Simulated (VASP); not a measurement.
The system is HfO2.

```
CELL_PARAMETERS angstrom
0.00000 2.51500 2.51500
2.51500 0.00000 2.51500
2.51500 2.51500 0.00000
ATOMIC_POSITIONS crystal
Hf 0.00000 0.00000 0.00000
O 0.25000 0.25000 0.25000
O 0.75000 0.75000 0.75000
```

```yaml
Program: VASP 6.6.1
Task: relaxation of cell and atoms
Functional: LDA
Potentials_or_basis: VASP PAW LDA potentials, release 64 (Hf_pv, O)
Cutoff: 600 eV
k_mesh: 8 × 8 × 8
Occupations: gaussian, width 0.02 eV
Spin: no spin polarisation
```

At the start: pressure -8.1 GPa; volume 10.61 Å³/atom.

**Question.** Where does the relaxation end?

**Answer.** Over 6 steps the energy falls by 8.1 meV/atom and the volume is 10.29 Å³/atom (-2.9 %); space group Fm-3m (No. 225, to 0.1 Å) before and after.

Step by step:
| step | energy change (eV) | largest force (eV/Å) | pressure (GPa) | volume (Å³) |
| --- | --- | --- | --- | --- |
| 1 | 0.0000 | 0.0000 | -8.11 | 31.82 |
| 2 | 0.0446 | 0.0000 | 15.68 | 29.41 |
| 3 | -0.0243 | 0.0000 | -0.12 | 30.89 |
| 4 | -0.0243 | 0.0000 | 0.04 | 30.87 |
| 5 | -0.0243 | 0.0000 | -0.05 | 30.88 |
| 6 | -0.0243 | 0.0000 | 0.00 | 30.88 |

Final structure:
```xyz
3
Lattice="0.0000 2.4901 2.4901 2.4901 0.0000 2.4901 2.4901 2.4901 0.0000" Properties=species:S:1:pos:R:3 pbc="T T T"
Hf    4.9801    2.4901    2.4901
O     1.2450    1.2450    1.2450
O     3.7351    3.7351    3.7351
```

The LDA cell relaxation behind this (3 atoms in its input) needed 49 s on one MPI rank of Intel Xeon 8481C. Command: `mpirun -np 1 vasp_std > vasp.out`. The host was shared with other jobs, which can slow a run.
